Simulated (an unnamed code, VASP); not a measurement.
# TiPtC6N6: VASP beside the unnamed code

```
Ti Pt C N
1.0
     0.00000    5.11700    5.11700
     5.11700    0.00000    5.11700
     5.11700    5.11700    0.00000
Ti Pt C N
1 1 6 6
Direct
  0.50000 0.50000 0.50000
  0.00000 0.00000 0.00000
  0.81268 0.18732 0.18732
  0.18732 0.81268 0.18732
  0.18732 0.18732 0.81268
  0.18732 0.81268 0.81268
  0.81268 0.18732 0.81268
  0.81268 0.81268 0.18732
  0.69836 0.30164 0.30164
  0.30164 0.69836 0.30164
  0.30164 0.30164 0.69836
  0.30164 0.69836 0.69836
  0.69836 0.30164 0.69836
  0.69836 0.69836 0.30164
```

Alike in both runs: task single point; functional PBE; k mesh 4 × 4 × 4; occupations gaussian, width 0.1 eV; collinear spin.

|  | VASP | unnamed code |
| --- | --- | --- |
| version | VASP 6.6.1 | unnamed code |
| potentials or method | VASP PAW PBE potentials, release 64 (Ti_sv, Pt, C, N) | scalar-relativistic, plane waves, PAW |
| plane-wave cutoff (eV) | 520 | 420 |
| valence electrons in the cell | 76 | 84 |

The unnamed code gave:

```
gap on the k mesh at the Fermi level (eV)                     : none
pressure (GPa)                                                : 8.3
rms of the force components (eV/Å)                            : 1.206
net moment per atom (μB)                                      : 0.14
size of the moment on the site where the two differ most (μB) : 0.81
```

Q: What did VASP give for the same quantities?

A: gap on the k mesh at the Fermi level (eV): none; pressure (GPa): 8.6; rms of the force components (eV/Å): 1.014; net moment per atom (μB): 0.14; size of the moment on the site where the two differ most (μB): 1.08.

Site moments also hang on the region over which each program counts them. Atom by atom the forces differ by 0.203 eV/Å (rms over components). A gap of «none» marks a metal or a gap that the smearing closes. The functional is the same, so the differences come from potentials, cutoffs and numerics. VASP's potentials hold 76 valence electrons a cell and the unnamed code's 84, so a difference there can come from the potentials and not from the codes.

Spin-orbit coupling is off throughout. Noted on VASP's run: the standard files for N, O and F lose accuracy on very short bonds.

How long it took:

|  | VASP | unnamed code |
| --- | --- | --- |
| wall time | not given | 33 s |
| run on | 1 core | 1 thread |
| processor | Intel Xeon Platinum 8559C (Emerald Rapids) | Arm Neoverse V1 |
| launch command | `mpirun -np 1 vasp_std > vasp.out` | `dft run input.yaml --threads 1 --pin off --max-ram 2560MiB --backend cpu --events-out ev --progress --plain --runs-dir out` |

Each time is that of a single run on a host shared with other jobs, which can slow it. A time includes anything else that the run computed. The unnamed code was a development build. These times show the scale of the cost.
